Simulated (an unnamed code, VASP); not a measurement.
**One calculation of W3O, two programs**

```xyz
8
Lattice="4.8313 0.0000 0.0000 0.0000 4.8313 0.0000 0.0000 0.0000 4.8313" Properties=species:S:1:pos:R:3 pbc="T T T"
W     2.4151    3.6235    0.0000
W     0.0006    2.4151    3.6235
W     1.2078    0.0006    2.4157
W     2.4151    1.2078    0.0000
W     0.0006    2.4151    1.2078
W     3.6235    0.0006    2.4157
O     2.3927    2.3927    2.4157
O     0.0230    0.0230    0.0000
```

Change from the starting cell: mode 1 (-297.1 1/cm) frozen in, largest displacement +0.033 Å.

Alike in both runs: task single point; functional PBEsol; k mesh 8 × 8 × 8; occupations gaussian, width 0.15 eV; no spin polarisation.

```csv
,VASP,unnamed code
version,VASP 6.6.1,unnamed code
potentials or method,"VASP PAW PBE potentials, release 64 (W_sv, O)","scalar-relativistic, plane waves, PAW"
plane-wave cutoff (eV),520,420
valence electrons in the cell,96,96
```

```tsv
	VASP	unnamed code	unnamed code less VASP
gap on the k mesh at the Fermi level (eV)	none	none	-
pressure (GPa)	1.0	0.0	-1.05
rms of the force components (eV/Å)	0.051	0.053	+0.0018
```

VASP's potentials were made for PBE, not for PBEsol. Atom by atom the forces differ by 0.002 eV/Å (rms over components). A gap of «none» marks a metal or a gap that the smearing closes.

Neither program's run includes spin-orbit coupling.

Time and hardware:

|  | VASP | unnamed code |
| --- | --- | --- |
| wall time | not given | 25 s |
| run on | 1 core | 2 threads |
| processor | Intel Xeon 8259CL | Intel Xeon at 2.7 GHz |
| launch command | `mpirun -np 1 vasp_std > vasp.out` | `dft run input.yaml --threads 2 --pin off --max-ram 5120MiB --backend cpu --events-out ev --progress --plain --runs-dir out` |

Each time is that of a single run on a host shared with other jobs, which can slow it. A time includes anything else that the run computed. The unnamed code was a development build. These times show the scale of the cost.
